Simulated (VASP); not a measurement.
The system is Si4Cl.

```
Si Cl
1.0
     3.67376    0.00000    0.00000
    -1.83688    3.18157    0.00000
     0.00000    0.00000    8.88922
Si Cl
4 1
Direct
  0.33333 0.66667 0.63161
  0.66667 0.33333 0.63161
  0.66667 0.33333 0.36839
  0.33333 0.66667 0.36839
  0.00000 0.00000 0.50000
```

The cell was generated, and may not be a known phase.

| Item | Value |
| --- | --- |
| Program | VASP 6.6.1 |
| Task | relaxation of cell and atoms |
| Functional | PBE |
| Potentials or basis | VASP PAW PBE potentials, release 64 (Si, Cl) |
| Cutoff | 500 eV |
| k mesh | 5 × 5 × 2 |
| Occupations | gaussian, width 0.2 eV |
| Spin | no spin polarisation |

At the start: pressure 49.1 GPa; volume 20.78 Å³/atom.

Q: Where does the relaxation end?

A: Over 8 steps the energy falls by 1353.9 meV/atom and the volume is 30.70 Å³/atom (+47.7 %); space group P6/mmm (No. 191, to 0.1 Å) before and after.

Step by step:
```tsv
step	energy change (eV)	largest force (eV/Å)	pressure (GPa)	volume (Å³)
1	0.0000	3.2128	49.14	103.90
2	-3.9119	1.2470	-6.94	229.40
3	-6.6068	0.5577	-0.78	157.91
4	-6.6108	0.5412	-0.53	156.69
5	-6.6123	0.5222	-0.27	155.50
6	-6.7203	0.3164	-0.28	154.70
7	-6.7648	0.0781	0.01	153.86
8	-6.7697	0.0131	0.21	153.49
```

Final structure:
```
Si Cl
1.0
     4.44511    0.00000    0.00000
    -2.22256    3.84958    0.00000
     0.00000    0.00000    8.96988
Si Cl
4 1
Direct
  0.33333 0.66667 0.63553
  0.66667 0.33333 0.63553
  0.66667 0.33333 0.36447
  0.33333 0.66667 0.36447
  0.00000 0.00000 0.50000
```

Caveat: the k points lie up to 0.35 Å⁻¹ apart in the final cell, too coarse for converged energies and pressures of a metal; the volume moved by over 15 % at a fixed basis, so the end points are rough; the relaxation moved the vacuum too, so the length across it says nothing of the material; an odd number of electrons without spin polarisation forces a metal; a magnetic or distorted state may lie lower.

Time and hardware: the PBE cell relaxation behind this (5 atoms in its input) took 1.8 min of wall time on one MPI rank of Intel Xeon 8481C. Command: `mpirun -np 1 vasp_std > vasp.out`. The host was shared with other jobs.
